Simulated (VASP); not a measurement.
Input of a VASP 6.6.1 run:

POSCAR

```
Se
1.0
    0.0000000000      3.2081323947      3.2081323947
    3.2081323947      0.0000000000      3.2081323947
    3.2081323947      3.2081323947      0.0000000000
Se
2
Direct
    0.0000000000      0.0000000000      0.0000000000
    0.2500000000      0.2500000000      0.2500000000
```

The input INCAR.step1:

```
PREC = Accurate
ENCUT = 520
ISMEAR = -1
SIGMA = 0.1
LREAL = False
LASPH = True
NELM = 60
NBANDS = 13
GGA = PE
ALGO = Normal
EDIFF = 1E-4
LWAVE = True
LCHARG = False
```

File INCAR.step2:

```
PREC = Accurate
ENCUT = 520
EDIFF = 1E-6
ISMEAR = -1
SIGMA = 0.1
LREAL = False
LASPH = True
NELM = 60
ALGO = Normal
ISIF = 2
LWAVE = False
LCHARG = True
METAGGA = R2SCAN
LMIXTAU = True
LELF = True
LVHAR = True
NBANDS = 13
ISTART = 1
```

The input KPOINTS:

```
Automatic mesh
0
Gamma
  9 9 9
```

Potentials or basis: VASP PAW PBE potentials, release 64 (Se).

The run is started by

```sh
$ cat potpaw_PBE.64/Se/POTCAR > POTCAR
$ cp INCAR.step1 INCAR
$ mpirun -np 1 vasp_std > vasp.out
$ cp INCAR.step2 INCAR
$ mpirun -np 1 vasp_std > vasp.out
```

Q: Estimate the pressure.

A: -2.3 GPa.

Q: What does it give for the band gap on the k mesh?

A: Zero (bands 6 and 7 overlap by 1.04 eV).

Caveat: the PAW data sets were made with another functional, which shifts forces and pressure a little.

The r2SCAN single point behind this (2 atoms in its input) needed 42 s of wall time on one MPI rank of Intel Xeon 6975P-C (Granite Rapids). The host was shared with other jobs, which can slow a run.
